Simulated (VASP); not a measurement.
Wanted: the native input for a VASP 6.6.1 run.

```yaml
Task: single point
Functional: LDA
Potentials_or_basis: VASP PAW LDA potentials, release 64 (Si, O)
Cutoff: 520 eV
k_mesh: 6 × 6 × 6
Occupations: gaussian, width 0.02 eV
Spin: no spin polarisation
Dipole_correction: no
Further_INCAR_settings: ALGO = Normal; EDIFF = 1e-06; NBANDS = 44
```

The structure of SiO2 lies in POSCAR:

```
SiO2
1.0
   -0.0275348132      4.7554268562      7.4607439294
    2.3618304734     -0.0103016526      7.4585339779
    2.2733098410      4.7079183776      0.0220183490
Si O
4 8
Direct
    0.5623494088      0.5633253270      0.9386478287
    0.3166680231      0.3123575131      0.6824781840
    0.6876505912      0.6866746730      0.3113521713
    0.9333319769      0.9376424869      0.5675218160
    0.6250000000      0.1250000000      0.6250000000
    0.6250000000      0.6250000000      0.1250000000
    0.6250000000      0.6250000000      0.6250000000
    0.1250000000      0.6250000000      0.6250000000
    0.1869118909      0.8134057981      0.1880474801
    0.8049850531      0.1918363873      0.8204928924
    0.4450149469      0.0581636127      0.4295071076
    0.0630881091      0.4365942019      0.0619525199
```

This cell differs from its parent crystal: biaxial strain in the a-b plane: +1.5 %, then relaxed in part.

These files were run (other wordings do the same):

INCAR

```
SYSTEM = SiO2
ALGO     = Normal         ! electronic algorithm
EDIFF    = 1E-6           ! SCF threshold, eV
ENCUT    = 520            ! plane-wave cutoff, eV
GGA      = CA             ! functional
ISIF     = 2              ! what is computed and relaxed
ISMEAR   = 0              ! smearing method
LASPH    = .TRUE.         ! aspherical terms in the spheres
LCHARG   = .TRUE.         ! write CHGCAR
LELF     = .TRUE.         ! ELF
LREAL    = .FALSE.        ! projectors in reciprocal space
LVHAR    = .TRUE.       
LWAVE    = .FALSE.        ! write WAVECAR
NBANDS   = 44             ! bands
NELM     = 100            ! most SCF steps
PREC     = Accurate       ! precision mode
SIGMA    = 0.02           ! smearing width, eV
```

KPOINTS

```
k-points
0
G
  6 6 6
  0 0 0
```

Potentials or basis: VASP PAW LDA potentials, release 64 (Si, O).

Launch:

```bash
$ cat potpaw_LDA.64/Si/POTCAR potpaw_LDA.64/O/POTCAR > POTCAR
$ mpirun -np 1 vasp_std > vasp.out
```

Results of the run:

```
Pressure               : -1.5 GPa
Largest force          : 0.041 eV/Å
Band gap on the k mesh : 5.49 eV
```

Caveat: the cell differs from its parent crystal (biaxial strain in the a-b plane: +1.5 %, then relaxed in part).

It took 30 min on 1 thread of Oxide Virtual Turin-like Processor (shared host), peak memory 0.65 GiB.
